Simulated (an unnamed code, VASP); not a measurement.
# N: VASP beside the unnamed code

The input POSCAR:

```
N
1.0
    3.3386815177      0.0000000000      0.0000000000
   -1.6693407588      2.8913830094      0.0000000000
    0.0000000000      0.0000000000      5.8900000000
N
2
Direct
    0.3333333333      0.6666666667      0.2500000000
    0.6666666667      0.3333333333      0.7500000000
```

Contents of INCAR.step1:

```
SYSTEM = N
  PREC = Accurate
  ENCUT = 520
  ISMEAR = 0
  SIGMA = 0.05
  LREAL = .FALSE.
  LASPH = .TRUE.
  NELM = 150
  ISPIN = 2
  MAGMOM = 3.2 3.2
  NBANDS = 16
  GGA = PE
  ALGO = Normal
  EDIFF = 1E-4
  LWAVE = .TRUE.
  LCHARG = .FALSE.
```

INCAR.step2

```
SYSTEM = N
  PREC = Accurate
  ENCUT = 520
  EDIFF = 1E-6
  ISMEAR = 0
  SIGMA = 0.05
  LREAL = .FALSE.
  LASPH = .TRUE.
  NELM = 150
  ALGO = Normal
  ISIF = 2
  LWAVE = .FALSE.
  LCHARG = .FALSE.
  ISPIN = 2
  MAGMOM = 3.2 3.2
  LORBIT = 11
  METAGGA = R2SCAN
  LMIXTAU = .TRUE.
  NBANDS = 16
  ISTART = 1
```

File KPOINTS:

```
regular mesh
0
G
  6 6 4
  0 0 0
```

Input for the unnamed code:

```yaml
crystal:
  lattice:
    - [3.3386815177, 0.0, 0.0]
    - [-1.6693407588, 2.8913830094, 0.0]
    - [0.0, 0.0, 5.89]
  atoms:
    - { symbol: "N", position: [0.3333333333, 0.6666666667, 0.25], spin: 3.2 }
    - { symbol: "N", position: [0.6666666667, 0.3333333333, 0.75], spin: 3.2 }
basis:
  ecutwfc: 500
kpoints:
  mp_grid: { grid: [6, 6, 4] }
hamiltonian:
  xc: r2scan
scf:
  occupations: { method: gaussian, width: 0.05 }
output:
  forces: true
  stress: true
  eigenvalues: true
  populations: true
magnetization:
  spin_polarized: true
```

Change from the starting cell: strain -0.080 along x and y, +0.000 along z, atoms carried along.

Alike in both runs: task single point; functional r2SCAN; k mesh 6 × 6 × 4; occupations gaussian, width 0.05 eV; collinear spin.

```csv
,VASP,unnamed code
version,VASP 6.6.1,unnamed code
potentials or method,"VASP PAW PBE potentials, release 64 (N)","scalar-relativistic, plane waves, PAW"
plane-wave cutoff (eV),520,500
valence electrons in the cell,10,10
```

VASP gave:

```
gap on the k mesh at the Fermi level (eV)                     : 3.29
least direct gap on the mesh (eV)                             : 3.29
pressure (GPa)                                                : 0.8
traceless stress, the component that is largest in VASP (GPa) : -0.37
net moment per atom (μB)                                      : 3.00
size of the moment on the site where the two differ most (μB) : 2.00
```

Task: Estimate the unnamed code's values.

Result: gap on the k mesh at the Fermi level (eV): 3.28; least direct gap on the mesh (eV): 3.28; pressure (GPa): 1.0; traceless stress, the component that is largest in VASP (GPa): -0.38; net moment per atom (μB): 3.00; size of the moment on the site where the two differ most (μB): 2.87.

VASP's potentials were made for PBE, not for r2SCAN. Site moments also hang on the region over which each program counts them. The unnamed code's warnings: stability check not made.

Run times:

- unnamed code: 9.9 s of wall time on 1 thread of an Arm Neoverse V1, started by `dft run input.yaml --threads 1 --pin off --max-ram 2560MiB --backend cpu --events-out ev --progress --plain --runs-dir out`.

Each run was timed once on a shared host, so it is rough. A time includes anything else that the run computed. The unnamed code was a development build.
